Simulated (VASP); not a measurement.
A run of VASP 6.6.1:

INCAR

```
SYSTEM = KMnF3
PREC = Accurate
ENCUT = 600
EDIFF = 1E-7
ISMEAR = 0
SIGMA = 0.02
LREAL = .FALSE.
LASPH = .TRUE.
NELM = 150
ALGO = Normal
ISIF = 3
LWAVE = .FALSE.
LCHARG = .FALSE.
ISPIN = 2
MAGMOM = 0 4.56 0 0 0
LORBIT = 11
LMAXMIX = 4
GGA = PS
IBRION = 2
NSW = 100
EDIFFG = -0.005
```

Contents of KPOINTS:

```
regular mesh
0
G
  6 6 6
  0 0 0
```

POSCAR

```
KMnF3
1.0
    4.1893000000      0.0000000000      0.0000000000
    0.0000000000      4.1893000000      0.0000000000
    0.0000000000      0.0000000000      4.1893000000
K Mn F
1 1 3
Direct
    0.5000000000      0.5000000000      0.5000000000
    0.0000000000      0.0000000000      0.0000000000
    0.5000000000      0.0000000000      0.0000000000
    0.0000000000      0.5000000000      0.0000000000
    0.0000000000      0.0000000000      0.5000000000
```

Potentials or basis: VASP PAW PBE potentials, release 64 (K_sv, Mn_pv, F).

Run with:

```sh
$ cat potpaw_PBE.64/K_sv/POTCAR potpaw_PBE.64/Mn_pv/POTCAR potpaw_PBE.64/F/POTCAR > POTCAR
$ mpirun -np 1 vasp_std > vasp.out
```

Hardware: 1 thread of Intel(R) Xeon(R) Platinum 8488C (Sapphire Rapids), with other jobs on the host.

**Question.** How long does it take, and how much memory?

**Answer.** Run time: 2.5 min on 1 thread of Intel(R) Xeon(R) Platinum 8488C (Sapphire Rapids) (shared host), peak memory 0.29 GiB. Counts: scf iterations 27, k points 20, ion steps 2.
